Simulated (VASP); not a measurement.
# C (P6_3mc) in VASP: notebook, part 2 of 2

VASP 6.6.1. The steps go on from the part before.

## (6) Single point, PBEsol

This run uses another cell than the first one, of 9.60 Å³/atom.

The input, INCAR:

```
PREC = Accurate
ENCUT = 600
EDIFF = 1E-6
ISMEAR = 1
SIGMA = 0.1
LREAL = F
LASPH = T
NELM = 120
ALGO = Normal
ISIF = 2
LWAVE = F
LCHARG = F
GGA = PS
NBANDS = 16
GGA_COMPAT = F
```

The input, KPOINTS:

```
regular mesh
0
Gamma
  11 11 4
```

The input, POSCAR:

```
C
1.0
    2.5263385308      0.0000000000      0.0000000000
   -1.2631692654      2.1878705362      0.0000000000
    0.0000000000      0.0000000000      6.9448739368
C
4
Direct
    0.0000000000      0.0000000000      0.0000000000
    0.0000000000      0.0000000000      0.5000000000
    0.3333333333      0.6666666667      0.0050000000
    0.6666666667      0.3333333333      0.5050000000
```

Potentials or basis: VASP PAW PBE potentials, release 64 (C).

Run with:

```sh
$ cat potpaw_PBE.64/C/POTCAR > POTCAR
$ mpirun -np 1 vasp_std > vasp.out
```

OUTCAR:

```text
PREC = Accurate
   ENCUT = 600
   EDIFF = 1E-6
   ISMEAR = 1
   LREAL = F
   LASPH = T
   NELM = 120
   ISIF = 2
   GGA = PS

 ion  position               nearest neighbor table
   1  0.000  0.000  0.000-   3 1.46   3 1.46   3 1.46
   2  0.000  0.000  0.500-   4 1.46   4 1.46   4 1.46
   3  0.333  0.667  0.005-   1 1.46   1 1.46   1 1.46
   4  0.667  0.333  0.505-   2 1.46   2 1.46   2 1.46

  LATTYP: Found a hexagonal cell.
 ALAT       =     2.5263385308
 C/A-ratio  =     2.7489878542

  Lattice vectors:

 A1 = (   2.5263385308,   0.0000000000,   0.0000000000)
 A2 = (  -1.2631692654,   2.1878705362,   0.0000000000)
 A3 = (   0.0000000000,   0.0000000000,   6.9448739368)

Analysis of symmetry for initial positions (statically):
=====================================================================
 Subroutine PRICEL returns:
 Original cell was already a primitive cell.

 Routine SETGRP: Setting up the symmetry group for a
 hexagonal supercell.

 Subroutine GETGRP returns: Found 12 space group operations
 (whereof  6 operations were pure point group operations)
 out of a pool of 24 trial point group operations.

The static configuration has the point symmetry C_3v.
 The point group associated with its full space group is C_6v.

Analysis of symmetry for dynamics (positions and initial velocities):
=====================================================================
 Subroutine PRICEL returns:
 Original cell was already a primitive cell.

 Routine SETGRP: Setting up the symmetry group for a
 hexagonal supercell.

 Subroutine GETGRP returns: Found 12 space group operations
 (whereof  6 operations were pure point group operations)
 out of a pool of 24 trial point group operations.

The dynamic configuration has the point symmetry C_3v.
 The point group associated with its full space group is C_6v.

 Subroutine INISYM returns: Found 12 space group operations
 (whereof  6 operations are pure point group operations),
 and found     1 'primitive' translations

----------------------------------------------------------------------------------------

                                     Primitive cell

  volume of cell :      38.3864

  direct lattice vectors                    reciprocal lattice vectors
     2.526338531  0.000000000  0.000000000     0.395829770  0.228532718  0.000000000
    -1.263169265  2.187870536  0.000000000     0.000000000  0.457065436  0.000000000
     0.000000000  0.000000000  6.944873937     0.000000000  0.000000000  0.143991095

  length of vectors
     2.526338531  2.526336097  6.944873937     0.457064995  0.457065436  0.143991095

  position of ions in fractional coordinates (direct lattice)
     0.000000000  0.000000000  0.000000000
     0.000000000  0.000000000  0.500000000
     0.333333333  0.666666667  0.005000000
     0.666666667  0.333333333  0.505000000

  ion indices of the primitive-cell ions
   primitive index   ion index
                 1           1
                 2           2
                 3           3
                 4           4

----------------------------------------------------------------------------------------

 KPOINTS: regular mesh

Automatic generation of k-mesh.
 Grid dimensions read from file:
[... 23 lines left out ...]
  0.090909  0.000000  0.000000      6.000000
  0.181818 -0.000000  0.000000      6.000000
  0.272727 -0.000000  0.000000      6.000000
  0.363636 -0.000000  0.000000      6.000000
  0.454545 -0.000000  0.000000      6.000000
[... 16 lines left out ...]
  0.090909  0.090909  0.250000     12.000000
  0.181818  0.090909  0.250000     24.000000
 [... further k-points ...]
   k-points           NKPTS =     48   k-points in BZ     NKDIM =     48   number of bands    NBANDS=     16
   number of dos      NEDOS =    301   number of ions     NIONS =      4
   total plane-waves  NPLWV =  22400
   dimension x,y,z NGX =    20 NGY =   20 NGZ =   56
   dimension x,y,z NGXF=    40 NGYF=   40 NGZF=  112
   ions per type =               4
   NGX,Y,Z   is equivalent  to a cutoff of  13.16, 13.16, 13.41 a.u.
   NGXF,Y,Z  is equivalent  to a cutoff of  26.32, 26.32, 26.81 a.u.
 SYSTEM =  unknown system
   PREC   = accura    normal or accurate (medium, high low for compatibility)
   ISTART =      0    job   : 0-new  1-cont  2-samecut
   ICHARG =      2    charge: 1-file 2-atom 10-const
   ISPIN  =      1    spin polarized calculation?
   LNONCOLLINEAR =      F non collinear calculations
   LSORBIT =      F    spin-orbit coupling
   LASPH  =      T    aspherical Exc in radial PAW
   ENCUT  =  600.0 eV  44.10 Ry    6.64 a.u.   5.05  5.05 13.87*2*pi/ulx,y,z
   NELM   =    120;   NELMIN=  2; NELMDL= -5     # of ELM steps
   EDIFF  = 0.1E-05   stopping-criterion for ELM
   LREAL  =      F    real-space projection
   EDIFFG = 0.1E-04   stopping-criterion for IOM
   NSW    =      0    number of steps for IOM
   IBRION =     -1    ionic relax: 0-MD 1-quasi-New 2-CG
   NFREE  =      0    steps in history (QN), initial steepest desc. (CG)
   ISIF   =      2    stress and relaxation
   ISYM   =      2    0-nonsym 1-usesym 2-fastsym
   POTIM  = 0.5000    time-step for ionic-motion
   TEBEG  =    0.0;   TEEND  =   0.0 temperature during run
   PSTRESS=    0.0 pullay stress
   NELECT =      16.0000    total number of electrons
   NUPDOWN=      -1.0000    fix difference up-down
   EMIN   =  10.00;   EMAX   =-10.00  energy-range for DOS
   EFERMI =   0.00;   METHOD = LEGACY
   ISMEAR =     1;   SIGMA  =   0.10  broadening in eV -4-tet -1-fermi 0-gaus
   EFERMI_NEDOS =   21; number of points for ismear=-14 and -15
   IALGO  =     38    algorithm
   IMIX   =      4    mixing-type and parameters
     AMIX     =   0.40;   BMIX     =  1.00
     AMIX_MAG =   1.60;   BMIX_MAG =  1.00
  volume/ion in A,a.u.               =       9.60        64.76
  Fermi-wavevector in a.u.,A,eV,Ry     =   1.222894  2.310935 20.347117  1.495471
  Thomas-Fermi vector in A             =   2.358025
   LORBIT       =      0    0 simple, 1 ext, 2 COOP (PROOUT), +10 PAW based schemes
   GGA     = PS    functional components
   LHFCALC =     F    Hartree Fock is set to
   AEXX    =    0.0000 exact exchange contribution
   IVDW    =     0    specifies the selected vdW correction
   LEPSILON=     F    determine dielectric tensor
   LRPA    =     F    only Hartree local field effects (RPA)
 non-spin polarized calculation
 Methfessel and Paxton  Order N= 1 SIGMA  =   0.10
  energy-cutoff  :      600.00
  volume of cell :       38.39
 maximum number of plane-waves:      1299
   NGX = 11   NGY = 11   NGZ = 27

 number of electron      16.0000000 magnetization

 Free energy of the ion-electron system (eV)
  ---------------------------------------------------
  ext. energy  EPLUGINS =         0.00000000
  ---------------------------------------------------
  free energy    TOTEN  =       -38.38550130 eV

  energy without entropy =      -38.38574508  energy(sigma->0) =      -38.38558256

 E-fermi :   3.4132     XC(G=0): -10.1642

 val. band max:        3.3467684265   @ k =   0.3636   0.2727   0.0000
 cond. band min:       4.5249614855   @ k =   0.3636   0.2727   0.0000
 fundamental gap:      1.1781930590
 Fermi energy:         3.4131723392

 k-point     1 :       0.0000    0.0000    0.0000
  band No.  band energies     occupation
      1     -15.1289      2.00000
      2     -14.8837      2.00000
      3      -4.0955      2.00000
      4      -2.3542      2.00000
      5       0.8766      2.00000
      6       0.8766      2.00000
[... 433 lines left out ...]
      3      -2.8917      2.00000
      4      -2.8489      2.00000
      5      -2.3259      2.00000
      6      -1.3012      2.00000
[... 8 lines left out ...]
     15      14.7245      0.00000
     16      14.8403      0.00000

 [... further k-points ...]

------------------------ aborting loop because EDIFF is reached ----------------------------------------

  FORCE on cell =-STRESS in cart. coord.  units (eV):
  Direction    XX          YY          ZZ          XY          YZ          ZX
  --------------------------------------------------------------------------------------
  -------------------------------------------------------------------------------------
  Total       -6.9357718     -6.9357540      0.0350583      0.0000000      0.0000000      0.0000000
  in kB     -289.4861854   -289.4854418      1.4632662      0.0000000      0.0000000      0.0000000
  external PRESSURE =    -192.5027870 kB  Pullay stress =       0.0000000 kB

 VOLUME and BASIS-vectors are now :
 -----------------------------------------------------------------------------
  energy-cutoff  :      600.00
  volume of cell :       38.39
      direct lattice vectors                 reciprocal lattice vectors
     2.526338531  0.000000000  0.000000000     0.395829770  0.228532718  0.000000000
    -1.263169265  2.187870536  0.000000000     0.000000000  0.457065436  0.000000000
     0.000000000  0.000000000  6.944873937     0.000000000  0.000000000  0.143991095

 POSITION                                       TOTAL-FORCE (eV/Angst)
 -----------------------------------------------------------------------------------
      0.00000      0.00000      0.00000         0.000000     -0.000000      0.582232
      0.00000      0.00000      3.47244        -0.000000      0.000000      0.582232
     -0.00000      1.45858      0.03472         0.000000     -0.000000     -0.582232
      1.26317      0.72929      3.50716         0.000000      0.000000     -0.582232
 -----------------------------------------------------------------------------------
    total drift:                                0.000000      0.000000      0.000057

  FREE ENERGIE OF THE ION-ELECTRON SYSTEM (eV)
  ---------------------------------------------------
  free  energy   TOTEN  =       -38.3855013027 eV

  energy  without entropy=      -38.3857450750  energy(sigma->0) =      -38.38558256
```

It took 30 s on 1 thread of AMD EPYC 7R43 (Zen 3), shared host; peak memory 0.13 GiB.

Results:

```yaml
Free_energy: -38.3855 eV
Pressure: -19.3 GPa
Largest_force: 0.582 eV/Å
```

Forces on the atoms (eV/Å):
```
C    0.000  0.000  0.582
C    0.000  0.000  0.582
C    0.000  0.000 -0.582
C    0.000  0.000 -0.582
```

Stress tensor (GPa, compression positive):
```
-28.95   0.00   0.00
  0.00 -28.95   0.00
  0.00   0.00   0.15
```

Caveat: the stress differs along the axes, from -29 to 0 GPa; this functional lacks dispersion, which binds layers or chains, so the pressure and a relaxed spacing across them are unreliable; the PAW data sets were made with another functional, which shifts forces and pressure a little.

## (7) The runs side by side

| cell | pressure (GPa) | largest force (eV/Å) |
| --- | --- | --- |
| a = 2.428, b = 2.428, c = 6.675 Å, angles 90.0, 90.0, 120.0°, 4 atoms | 11.8 | 0.55 |
| a = 2.453, b = 2.453, c = 6.744 Å, angles 90.0, 90.0, 120.0°, 4 atoms | 2.4 | 0.56 |
| a = 2.478, b = 2.478, c = 6.813 Å, angles 90.0, 90.0, 120.0°, 4 atoms | -5.9 | 0.57 |
| a = 2.503, b = 2.503, c = 6.879 Å, angles 90.0, 90.0, 120.0°, 4 atoms | -13.0 | 0.58 |
| a = 2.526, b = 2.526, c = 6.945 Å, angles 90.0, 90.0, 120.0°, 4 atoms | -19.3 | 0.58 |

Alike in all rows: task single point; level PBEsol; potentials or basis VASP PAW PBE potentials, release 64 (C); no spin polarisation; k mesh 11 × 11 × 4; cutoff (eV) 600; smearing methfessel-paxton 0.1 eV.

Caveats: this functional lacks dispersion, which binds layers or chains, so the pressure and a relaxed spacing across them are unreliable; the PAW data sets were made with another functional, which shifts forces and pressure a little; the stress differs along the axes, from 1 to 17 GPa (at least some runs); the stress differs along the axes, from -9 to 0 GPa (at least some runs); the stress differs along the axes, from -20 to 0 GPa (at least some runs); the stress differs along the axes, from -29 to 0 GPa (at least some runs).

Absolute energies hang on the potentials; compare differences alone.
